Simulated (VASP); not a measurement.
# KI (P6_3/mmc) in VASP: further runs

Runs on KI. Level: PBE. Tasks: single point, relaxation of cell and atoms.

Everything below comes from runs of VASP 6.6.1. Logs are shortened: lines on timing, memory, paths and dates and some standing lists are left out, and cuts for length are marked.

### Step 1. The cell of the first run

The structure is hexagonal, space group P6_3/mmc (No. 194). The conventional cell has a = 4.966 Å, b = 4.966 Å, c = 8.673 Å, α = 90.00°, β = 90.00°, γ = 120.00°. Within 4.7 Å of K (site symmetry -3m) lie 6 I at 3.59 Å and 2 K at 4.34 Å. I (site symmetry -6m2) has 6 K at 3.59 Å within 4.7 Å.

### Step 2. Single point, PBE

The input, INCAR:

```
SYSTEM = KI
PREC = Accurate
ENCUT = 520
EDIFF = 1E-7
ISMEAR = 0
SIGMA = 0.02
LREAL = .FALSE.
LASPH = .TRUE.
NELM = 100
ALGO = Normal
ISIF = 2
LWAVE = .FALSE.
LCHARG = .FALSE.
GGA = PE
NBANDS = 24
```

The input, KPOINTS:

```
regular mesh
0
G
  6 6 3
  0 0 0
```

The input, POSCAR:

```
KI
1.0
    4.9658189877      0.0000000000      0.0000000000
   -2.4829094939      4.3005253939      0.0000000000
    0.0000000000      0.0000000000      8.6729657145
K I
2 2
Direct
    0.0000000000      0.0000000000      0.0000000000
    0.0000000000      0.0000000000      0.5000000000
    0.3333333333      0.6666666667      0.2500000000
    0.6666666667      0.3333333333      0.7500000000
```

Potentials or basis: VASP PAW PBE potentials, release 64 (K_sv, I).

Started as:

```
$ cat potpaw_PBE.64/K_sv/POTCAR potpaw_PBE.64/I/POTCAR > POTCAR
$ mpirun -np 1 vasp_std > vasp.out
```

OUTCAR:

```text
SYSTEM = KI
   PREC = Accurate
   ENCUT = 520
   EDIFF = 1E-7
   ISMEAR = 0
   LREAL = .FALSE.
   LASPH = .TRUE.
   NELM = 100
   ISIF = 2
   GGA = PE

 ion  position               nearest neighbor table
   1  0.000  0.000  0.000-   3 3.59   4 3.59   3 3.59   4 3.59   4 3.59   3 3.59
   2  0.000  0.000  0.500-   3 3.59   4 3.59   3 3.59   4 3.59   4 3.59   3 3.59
   3  0.333  0.667  0.250-   1 3.59   2 3.59   1 3.59   2 3.59   1 3.59   2 3.59
   4  0.667  0.333  0.750-   1 3.59   2 3.59   1 3.59   2 3.59   1 3.59   2 3.59

  LATTYP: Found a hexagonal cell.
 ALAT       =     4.9658189877
 C/A-ratio  =     1.7465327947

  Lattice vectors:

 A1 = (   4.9658189877,   0.0000000000,   0.0000000000)
 A2 = (  -2.4829094939,   4.3005253939,   0.0000000000)
 A3 = (   0.0000000000,   0.0000000000,   8.6729657145)

Analysis of symmetry for initial positions (statically):
=====================================================================
 Subroutine PRICEL returns:
 Original cell was already a primitive cell.

 Routine SETGRP: Setting up the symmetry group for a
 hexagonal supercell.

 Subroutine GETGRP returns: Found 24 space group operations
 (whereof 12 operations were pure point group operations)
 out of a pool of 24 trial point group operations.

The static configuration has the point symmetry D_3d.
 The point group associated with its full space group is D_6h.

Analysis of symmetry for dynamics (positions and initial velocities):
=====================================================================
 Subroutine PRICEL returns:
 Original cell was already a primitive cell.

 Routine SETGRP: Setting up the symmetry group for a
 hexagonal supercell.

 Subroutine GETGRP returns: Found 24 space group operations
 (whereof 12 operations were pure point group operations)
 out of a pool of 24 trial point group operations.

The dynamic configuration has the point symmetry D_3d.
 The point group associated with its full space group is D_6h.

 Subroutine INISYM returns: Found 24 space group operations
 (whereof 12 operations are pure point group operations),
 and found     1 'primitive' translations

----------------------------------------------------------------------------------------

                                     Primitive cell

  volume of cell :     185.2167

  direct lattice vectors                    reciprocal lattice vectors
     4.965818988  0.000000000  0.000000000     0.201376652  0.116264864  0.000000000
    -2.482909494  4.300525394  0.000000000     0.000000000  0.232529728  0.000000000
     0.000000000  0.000000000  8.672965715     0.000000000  0.000000000  0.115300813

  length of vectors
     4.965818988  4.965818988  8.672965715     0.232529728  0.232529728  0.115300813

  position of ions in fractional coordinates (direct lattice)
     0.000000000  0.000000000  0.000000000
     0.000000000  0.000000000  0.500000000
     0.333333333  0.666666667  0.250000000
     0.666666667  0.333333333  0.750000000

  ion indices of the primitive-cell ions
   primitive index   ion index
                 1           1
                 2           2
                 3           3
                 4           4

----------------------------------------------------------------------------------------

 KPOINTS: regular mesh

Automatic generation of k-mesh.
 Grid dimensions read from file:
 generate k-points for:    6    6    3

 Generating k-lattice:

  Cartesian coordinates                     Fractional coordinates (reciprocal lattice)
     0.033562775  0.019377477  0.000000000     0.166666667  0.000000000  0.000000000
     0.000000000  0.038754955  0.000000000     0.000000000  0.166666667  0.000000000
     0.000000000  0.000000000  0.038433604     0.000000000  0.000000000  0.333333333

  Length of vectors
     0.038754955  0.038754955  0.038433604

  Shift w.r.t. Gamma in fractional coordinates (k-lattice)
     0.000000000  0.000000000  0.000000000

 Subroutine IBZKPT returns following result:
 ===========================================

 Found     14 irreducible k-points:

 Following reciprocal coordinates:
            Coordinates               Weight
  0.000000  0.000000  0.000000      1.000000
  0.166667  0.000000  0.000000      6.000000
  0.333333  0.000000  0.000000      6.000000
  0.500000  0.000000  0.000000      3.000000
  0.166667  0.166667  0.000000      6.000000
  0.333333  0.166667  0.000000     12.000000
  0.333333  0.333333  0.000000      2.000000
  0.000000  0.000000  0.333333      2.000000
  0.166667  0.000000  0.333333     12.000000
  0.333333  0.000000  0.333333     12.000000
  0.500000  0.000000  0.333333      6.000000
  0.166667  0.166667  0.333333     12.000000
  0.333333  0.166667  0.333333     24.000000
  0.333333  0.333333  0.333333      4.000000
   k-points           NKPTS =     14   k-points in BZ     NKDIM =     14   number of bands    NBANDS=     24
   number of dos      NEDOS =    301   number of ions     NIONS =      4
   total plane-waves  NPLWV = 112000
   dimension x,y,z NGX =    40 NGY =   40 NGZ =   70
   dimension x,y,z NGXF=    80 NGYF=   80 NGZF=  140
   ions per type =               2   2
   NGX,Y,Z   is equivalent  to a cutoff of  13.39, 13.39, 13.42 a.u.
   NGXF,Y,Z  is equivalent  to a cutoff of  26.78, 26.78, 26.84 a.u.
 SYSTEM =  KI
   PREC   = accura    normal or accurate (medium, high low for compatibility)
   ISTART =      0    job   : 0-new  1-cont  2-samecut
   ICHARG =      2    charge: 1-file 2-atom 10-const
   ISPIN  =      1    spin polarized calculation?
   LNONCOLLINEAR =      F non collinear calculations
   LSORBIT =      F    spin-orbit coupling
   LASPH  =      T    aspherical Exc in radial PAW
   ENCUT  =  520.0 eV  38.22 Ry    6.18 a.u.   9.23  9.23 16.13*2*pi/ulx,y,z
   NELM   =    100;   NELMIN=  2; NELMDL= -5     # of ELM steps
   EDIFF  = 0.1E-06   stopping-criterion for ELM
   LREAL  =      F    real-space projection
   EDIFFG = 0.1E-05   stopping-criterion for IOM
   NSW    =      0    number of steps for IOM
   IBRION =     -1    ionic relax: 0-MD 1-quasi-New 2-CG
   NFREE  =      0    steps in history (QN), initial steepest desc. (CG)
   ISIF   =      2    stress and relaxation
   ISYM   =      2    0-nonsym 1-usesym 2-fastsym
   POTIM  = 0.5000    time-step for ionic-motion
   TEBEG  =    0.0;   TEEND  =   0.0 temperature during run
   PSTRESS=    0.0 pullay stress
   NELECT =      32.0000    total number of electrons
   NUPDOWN=      -1.0000    fix difference up-down
   EMIN   =  10.00;   EMAX   =-10.00  energy-range for DOS
   EFERMI =   0.00;   METHOD = LEGACY
   ISMEAR =     0;   SIGMA  =   0.02  broadening in eV -4-tet -1-fermi 0-gaus
   EFERMI_NEDOS =   21; number of points for ismear=-14 and -15
   IALGO  =     38    algorithm
   IMIX   =      4    mixing-type and parameters
     AMIX     =   0.40;   BMIX     =  1.00
     AMIX_MAG =   1.60;   BMIX_MAG =  1.00
  volume/ion in A,a.u.               =      46.30       312.48
  Fermi-wavevector in a.u.,A,eV,Ry     =   0.911797  1.723046 11.311526  0.831374
  Thomas-Fermi vector in A             =   2.036118
   LORBIT       =      0    0 simple, 1 ext, 2 COOP (PROOUT), +10 PAW based schemes
   GGA     = PE    functional components
   LHFCALC =     F    Hartree Fock is set to
   AEXX    =    0.0000 exact exchange contribution
   IVDW    =     0    specifies the selected vdW correction
   LEPSILON=     F    determine dielectric tensor
   LRPA    =     F    only Hartree local field effects (RPA)
 non-spin polarized calculation
 Gauss-broadening in eV      SIGMA  =   0.02
  energy-cutoff  :      520.00
  volume of cell :      185.22
 maximum number of plane-waves:      5002
 NGX is ok and might be reduce to    40

 number of electron      31.9999999 magnetization

 Free energy of the ion-electron system (eV)
  ---------------------------------------------------
  ext. energy  EPLUGINS =         0.00000000
  ---------------------------------------------------
  free energy    TOTEN  =       -11.05483839 eV

  energy without entropy =      -11.05483839  energy(sigma->0) =      -11.05483839

 E-fermi :  -0.4674     XC(G=0):  -6.9833

 val. band max:       -0.5924459326   @ k =   0.0000   0.0000   0.0000
 cond. band min:       3.1889638298   @ k =   0.0000   0.0000   0.0000
 fundamental gap:      3.7814097625
 Fermi energy:        -0.4674034961

 k-point     1 :       0.0000    0.0000    0.0000
  band No.  band energies     occupation
      1     -29.3064      2.00000
      2     -29.3022      2.00000
      3     -12.9286      2.00000
      4     -12.7891      2.00000
      5     -12.7891      2.00000
      6     -12.7781      2.00000
[... 16 lines left out ...]
     23       6.2944      0.00000
     24       6.9117      0.00000

 k-point     2 :       0.1667    0.0000    0.0000
  band No.  band energies     occupation
      1     -29.3060      2.00000
      2     -29.3019      2.00000
      3     -12.9114      2.00000
      4     -12.8141      2.00000
      5     -12.7915      2.00000
      6     -12.7871      2.00000
[... 16 lines left out ...]
     23       6.4827      0.00000
     24       6.6186      0.00000

 k-point     3 :       0.3333    0.0000    0.0000
  band No.  band energies     occupation
      1     -29.3053      2.00000
      2     -29.3013      2.00000
      3     -12.8856      2.00000
      4     -12.8509      2.00000
      5     -12.8050      2.00000
      6     -12.7964      2.00000
[... 16 lines left out ...]
     23       6.9637      0.00000
     24       7.4254      0.00000
[... 244 lines left out ...]
 k-point    13 :       0.3333    0.1667    0.3333
  band No.  band energies     occupation
      1     -29.3040      2.00000
      2     -29.3020      2.00000
      3     -12.8608      2.00000
      4     -12.8376      2.00000
      5     -12.8210      2.00000
      6     -12.8038      2.00000
[... 16 lines left out ...]
     23       7.0484      0.00000
     24       7.4312      0.00000

 k-point    14 :       0.3333    0.3333    0.3333
  band No.  band energies     occupation
      1     -29.3038      2.00000
      2     -29.3018      2.00000
      3     -12.8430      2.00000
      4     -12.8430      2.00000
      5     -12.8262      2.00000
      6     -12.8080      2.00000
[... 16 lines left out ...]
     23       7.1463      0.00000
     24       7.1970      0.00000

------------------------ aborting loop because EDIFF is reached ----------------------------------------

  FORCE on cell =-STRESS in cart. coord.  units (eV):
  Direction    XX          YY          ZZ          XY          YZ          ZX
  --------------------------------------------------------------------------------------
  -------------------------------------------------------------------------------------
  Total        0.0509612      0.0509612      0.0568210     -0.0000000     -0.0000000      0.0000000
  in kB        0.4408289      0.4408289      0.4915177     -0.0000000     -0.0000000      0.0000000
  external PRESSURE =       0.4577252 kB  Pullay stress =       0.0000000 kB

 VOLUME and BASIS-vectors are now :
 -----------------------------------------------------------------------------
  energy-cutoff  :      520.00
  volume of cell :      185.22
      direct lattice vectors                 reciprocal lattice vectors
     4.965818988  0.000000000  0.000000000     0.201376652  0.116264864  0.000000000
    -2.482909494  4.300525394  0.000000000     0.000000000  0.232529728  0.000000000
     0.000000000  0.000000000  8.672965715     0.000000000  0.000000000  0.115300813

 POSITION                                       TOTAL-FORCE (eV/Angst)
 -----------------------------------------------------------------------------------
      0.00000      0.00000      0.00000         0.000000      0.000000      0.000000
      0.00000      0.00000      4.33648         0.000000      0.000000      0.000000
     -0.00000      2.86702      2.16824        -0.000000      0.000000      0.000000
      2.48291      1.43351      6.50472         0.000000     -0.000000     -0.000000
 -----------------------------------------------------------------------------------
    total drift:                                0.000000      0.000000     -0.000000

  FREE ENERGIE OF THE ION-ELECTRON SYSTEM (eV)
  ---------------------------------------------------
  free  energy   TOTEN  =       -11.0548383867 eV

  energy  without entropy=      -11.0548383867  energy(sigma->0) =      -11.05483839
```

It took 75 s on 1 thread of Intel Xeon Platinum 8488C (Sapphire Rapids), shared host; peak memory 0.33 GiB.

What came out:

```yaml
Free_energy: -11.0548 eV
Pressure: 0.0 GPa
Band_gap_on_the_k_mesh: 3.78 eV
```

Caveat: spin-orbit coupling is left out, which moves the levels of the heavy elements.

### Step 3. Single point, PBE

This run uses another cell than the first one, of 46.73 Å³/atom.

The input, INCAR:

```
SYSTEM = KI
  ALGO = Normal
  EDIFF = 1E-7
  ENCUT = 520
  GGA = PE
  ISIF = 2
  ISMEAR = 0
  LASPH = .True.
  LCHARG = .True.
  LELF = .True.
  LREAL = .False.
  LVHAR = .True.
  LWAVE = .False.
  NBANDS = 24
  NELM = 60
  PREC = Accurate
  SIGMA = 0.02
```

The input, KPOINTS:

```
k-points
0
Gamma
  6 6 3
  0 0 0
```

The input, POSCAR:

```
KI
1.0
    4.9356398482      0.0000000000      0.0000000000
   -2.4678199241      4.2743894925      0.0000000000
    0.0000000000      0.0000000000      8.8605241501
K I
2 2
Direct
    0.0000000000      0.0000000000      0.0000000000
    0.3333333333      0.6666666667      0.5000000000
    0.6666666667      0.3333333333      0.2500000000
    0.6666666667      0.3333333333      0.7500000000
```

Potentials or basis: VASP PAW PBE potentials, release 64 (K_sv, I).

Started as:

```
$ cat potpaw_PBE.64/K_sv/POTCAR potpaw_PBE.64/I/POTCAR > POTCAR
$ mpirun -np 1 vasp_std > vasp.out
```

Run time: 72 s. Hardware: 1 thread of Intel Xeon Platinum 8488C (Sapphire Rapids), shared host; peak memory 0.32 GiB.

Results (log left out):

```yaml
Free_energy: -10.9992 eV
Pressure: 0.0 GPa
Band_gap_on_the_k_mesh: 3.54 eV (least direct gap 3.55 eV)
```

Levels at points of the mesh, in eV from the valence-band top:
```
           k point  band 12  band 13  band 14  band 15  band 16  band 17  band 18  band 19  band 20  band 21
(0.00, 0.00, 0.00)    -0.31    -0.31    -0.15    -0.15    -0.01     3.54     5.61     5.62     6.46     6.54
(0.50, 0.00, 0.00)    -1.22    -0.99    -0.46    -0.42     0.00     4.57     5.37     6.07     6.30     6.57
```

Caveat: spin-orbit coupling is left out, which moves the levels of the heavy elements.

(Continued in part 2 of 2.)
